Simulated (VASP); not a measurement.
# Ge (Fd-3m) in VASP: settings compared, part 2 of 2

VASP 6.6.1.

## Step 3: Single point, PBE

INCAR

```
SYSTEM = Ge
PREC = Accurate
ENCUT = 520
EDIFF = 1E-6
ISMEAR = -1
SIGMA = 0.03
LREAL = .False.
LASPH = .True.
NELM = 60
ALGO = Normal
ISIF = 2
LWAVE = .False.
LCHARG = .False.
GGA = PE
NBANDS = 21
```

KPOINTS

```
regular mesh
0
Gamma
  4 4 4
  0 0 0
```

POSCAR

```
Ge
1.0
    0.0000000000      2.8289100000      2.8289100000
    2.8289100000      0.0000000000      2.8289100000
    2.8289100000      2.8289100000      0.0000000000
Ge
2
Direct
    0.7500000000      0.7500000000      0.7500000000
    0.5000000000      0.5000000000      0.5000000000
```

Potentials or basis: VASP PAW PBE potentials, release 64 (Ge_d).

On the command line:

```sh
$ cat potpaw_PBE.64/Ge_d/POTCAR > POTCAR
$ mpirun -np 1 vasp_std > vasp.out
```

OUTCAR:

```text
SYSTEM = Ge
   PREC = Accurate
   ENCUT = 520
   EDIFF = 1E-6
   ISMEAR = -1
   LREAL = .False.
   LASPH = .True.
   NELM = 60
   ISIF = 2
   GGA = PE

 ion  position               nearest neighbor table
   1  0.750  0.750  0.750-   2 2.45   2 2.45   2 2.45   2 2.45
   2  0.500  0.500  0.500-   1 2.45   1 2.45   1 2.45   1 2.45

  LATTYP: Found a face centered cubic cell.
 ALAT       =     5.6578200000

  Lattice vectors:

[... 361 lines left out ...]

------------------------ aborting loop because EDIFF is reached ----------------------------------------

  FORCE on cell =-STRESS in cart. coord.  units (eV):
  Direction    XX          YY          ZZ          XY          YZ          ZX
  --------------------------------------------------------------------------------------
  -------------------------------------------------------------------------------------
  Total        1.1604392      1.1604392      1.1604392     -0.0000000     -0.0000000     -0.0000000
  in kB       41.0625202     41.0625202     41.0625202     -0.0000000     -0.0000000     -0.0000000
  external PRESSURE =      41.0625202 kB  Pullay stress =       0.0000000 kB

 VOLUME and BASIS-vectors are now :
 -----------------------------------------------------------------------------
  energy-cutoff  :      520.00
  volume of cell :       45.28
      direct lattice vectors                 reciprocal lattice vectors
     0.000000000  2.828910000  2.828910000    -0.176746521  0.176746521  0.176746521
     2.828910000  0.000000000  2.828910000     0.176746521 -0.176746521  0.176746521
     2.828910000  2.828910000  0.000000000     0.176746521  0.176746521 -0.176746521

 POSITION                                       TOTAL-FORCE (eV/Angst)
 -----------------------------------------------------------------------------------
      4.24336      4.24336      4.24336        -0.000000     -0.000000     -0.000000
      2.82891      2.82891      2.82891         0.000000      0.000000      0.000000
 -----------------------------------------------------------------------------------
    total drift:                                0.000000     -0.000000     -0.000000

  FREE ENERGIE OF THE ION-ELECTRON SYSTEM (eV)
  ---------------------------------------------------
  free  energy   TOTEN  =        -8.7500601531 eV

  energy  without entropy=       -8.7478390837  energy(sigma->0) =       -8.74894962
```

OSZICAR:

```text
N       E                     dE             d eps       ncg     rms          rms(c)
DAV:   1     0.193227239617E+03    0.19323E+03   -0.14527E+04   375   0.366E+03
DAV:   2     0.191526744021E+02   -0.17407E+03   -0.16924E+03   336   0.624E+02
DAV:   3    -0.788967084819E+01   -0.27042E+02   -0.26717E+02   401   0.143E+02
DAV:   4    -0.883383670700E+01   -0.94417E+00   -0.94302E+00   371   0.304E+01
DAV:   5    -0.884972087142E+01   -0.15884E-01   -0.15884E-01   391   0.449E+00    0.332E+00
DAV:   6    -0.878121655832E+01    0.68504E-01   -0.24377E-02   376   0.142E+00    0.197E+00
DAV:   7    -0.874742329945E+01    0.33793E-01   -0.58220E-02   377   0.203E+00    0.160E-01
DAV:   8    -0.874971283171E+01   -0.22895E-02   -0.62252E-03   361   0.873E-01    0.508E-02
DAV:   9    -0.875004798392E+01   -0.33515E-03   -0.38259E-04   366   0.171E-01    0.148E-02
DAV:  10    -0.875005794778E+01   -0.99639E-05   -0.28126E-05   384   0.666E-02    0.682E-03
DAV:  11    -0.875005977548E+01   -0.18277E-05   -0.44830E-06   307   0.240E-02    0.234E-03
DAV:  12    -0.875006015311E+01   -0.37762E-06   -0.39163E-07   283   0.442E-03
   1 F= -.87500602E+01 E0= -.87489496E+01  d E =-.222107E-02
```

It took 13 s on 1 thread of AMD EPYC 7R43 (Zen 3), shared host; peak memory 0.12 GiB.

Results:

| Quantity | Value |
| --- | --- |
| Free energy | -8.7501 eV |
| Pressure | 4.1 GPa |

Caveat: the k points lie up to 0.48 Å⁻¹ apart.

## Step 4: Single point, PBE

INCAR

```
PREC = Accurate
ENCUT = 520
EDIFF = 1E-6
ISMEAR = 0
SIGMA = 0.022
LREAL = F
LASPH = T
NELM = 80
ALGO = Normal
ISIF = 2
LWAVE = F
LCHARG = F
GGA = PE
NBANDS = 21
```

KPOINTS

```
regular mesh
0
Gamma
  8 8 8
```

POSCAR is that of step 3.

On the command line:

```sh
$ cat potpaw_PBE.64/Ge_d/POTCAR > POTCAR
$ mpirun -np 1 vasp_std > vasp.out
```

Wall time 35 s (1 thread of AMD EPYC 7R43 (Zen 3), shared host); peak memory 0.14 GiB.

The run converged. Its results:

```
Free energy            : -8.9988 eV
Pressure               : 3.5 GPa
Band gap on the k mesh : 0.03 eV, direct
```

Levels at points of the mesh, in eV from the valence-band top:
| k point | band 12 | band 13 | band 14 | band 15 | band 16 | band 17 |
| --- | --- | --- | --- | --- | --- | --- |
| (0.00, 0.00, 0.00) | 0.00 | 0.00 | 0.00 | 0.03 | 2.55 | 2.55 |
| (0.50, 0.00, 0.00) | -7.60 | -1.41 | -1.41 | 0.18 | 3.75 | 3.75 |
| (0.50, 0.50, 0.00) | -8.89 | -3.07 | -3.07 | 0.75 | 0.75 | 9.52 |

## Step 5: Single point, PBE

INCAR

```
SYSTEM = Ge
PREC = Accurate ; ENCUT = 520
EDIFF = 1E-6 ; ISMEAR = 0
SIGMA = 0.026000000000000002 ; LREAL = .False.
LASPH = .True. ; NELM = 60
ALGO = Normal ; ISIF = 2
LWAVE = .False. ; LCHARG = .False.
GGA = PE ; NBANDS = 21
```

KPOINTS

```
regular mesh
0
Gamma
  8 8 8
  0 0 0
```

POSCAR is that of step 4.

On the command line:

```sh
$ cat potpaw_PBE.64/Ge_d/POTCAR > POTCAR
$ mpirun -np 1 vasp_std > vasp.out
```

It took 35 s on 1 thread of AMD EPYC 7R43 (Zen 3), shared host; peak memory 0.13 GiB.

It converged, with:

```
Free energy            : -8.9989 eV
Pressure               : 3.5 GPa
Band gap on the k mesh : 0.03 eV, direct
```

Levels at points of the mesh, in eV from the valence-band top:
| k point | band 10 | band 11 | band 12 | band 13 | band 14 | band 15 | band 16 | band 17 | band 18 | band 19 |
| --- | --- | --- | --- | --- | --- | --- | --- | --- | --- | --- |
| (0.00, 0.00, 0.00) | -24.55 | -12.77 | 0.00 | 0.00 | 0.00 | 0.03 | 2.55 | 2.55 | 2.55 | 6.43 |
| (0.50, 0.00, 0.00) | -24.53 | -10.68 | -7.60 | -1.41 | -1.41 | 0.18 | 3.75 | 3.75 | 7.13 | 10.57 |
| (0.50, 0.50, 0.00) | -24.51 | -8.89 | -8.89 | -3.07 | -3.07 | 0.75 | 0.75 | 9.52 | 9.52 | 11.61 |

A k mesh can miss the band edges.

## Step 6: Single point, PBE

INCAR

```
SYSTEM = Ge
ALGO = Normal
EDIFF = 1E-7
ENCUT = 520
GGA = PE
ISIF = 2
ISMEAR = 0
LASPH = .True.
LCHARG = .False.
LREAL = .False.
LWAVE = .False.
NBANDS = 21
NELM = 100
PREC = Accurate
SIGMA = 0.013000000000000001
```

KPOINTS

```
k-points
0
Gamma
  8 8 8
  0 0 0
```

POSCAR is that of step 5.

Potentials or basis: VASP PAW PBE potentials, release 64 (Ge_d).

On the command line:

```sh
$ cat potpaw_PBE.64/Ge_d/POTCAR > POTCAR
$ mpirun -np 1 vasp_std > vasp.out
```

It took 42 s on 1 thread of AMD EPYC 7R43 (Zen 3), shared host; peak memory 0.13 GiB.

The run converged. Its results:

* Free energy: -8.9988 eV
* Pressure: 3.5 GPa
* Band gap on the k mesh: 0.03 eV, direct

Levels at points of the mesh, in eV from the valence-band top:
```
           k point  band 12  band 13  band 14  band 15  band 16  band 17
(0.00, 0.00, 0.00)     0.00     0.00     0.00     0.03     2.55     2.55
(0.50, 0.00, 0.00)    -7.60    -1.41    -1.41     0.18     3.75     3.75
(0.50, 0.50, 0.00)    -8.89    -3.07    -3.07     0.75     0.75     9.52
```

A k mesh can miss the band edges.

## Step 7: Summary

| level | k mesh | smearing | gap on the mesh (eV) | pressure (GPa) |
| --- | --- | --- | --- | --- |
| r2SCAN | 8 × 8 × 8 | methfessel-paxton 0.01 eV | 0.40 | 0.6 |
| PBE | 4 × 4 × 4 | fermi-dirac 0.03 eV | - | 4.1 |
| PBE | 8 × 8 × 8 | gaussian 0.022 eV | 0.03 | 3.5 |
| PBE | 8 × 8 × 8 | gaussian 0.026 eV | 0.03 | 3.5 |
| PBE | 8 × 8 × 8 | gaussian 0.013 eV | 0.03 | 3.5 |

Alike in all rows: task single point; potentials or basis VASP PAW PBE potentials, release 64 (Ge_d); no spin polarisation; cell as given; cutoff (eV) 520.

Caveats: some runs use coarse meshes; the PAW data sets were made with another functional, which shifts forces and pressure a little (some runs).

Absolute energies hang on the potentials; compare differences alone.

## Step 8: Against experiment

Step 2. Measured gap of Ge: 0.744 eV (indirect; 0 K; “Temperature-dependent photoluminescence in Ge: experiment and theory”, 2020, arxiv:2003.00143). This calculation gives 0.40 eV (-0.34 eV). 3 values of this kind are on record (0.666 to 0.807 eV); this one was drawn at random among those near their median. Spin-orbit coupling on Ge is left out. The value is that of r2SCAN on a finite k mesh, which can miss the band edges, without temperature or zero-point motion.
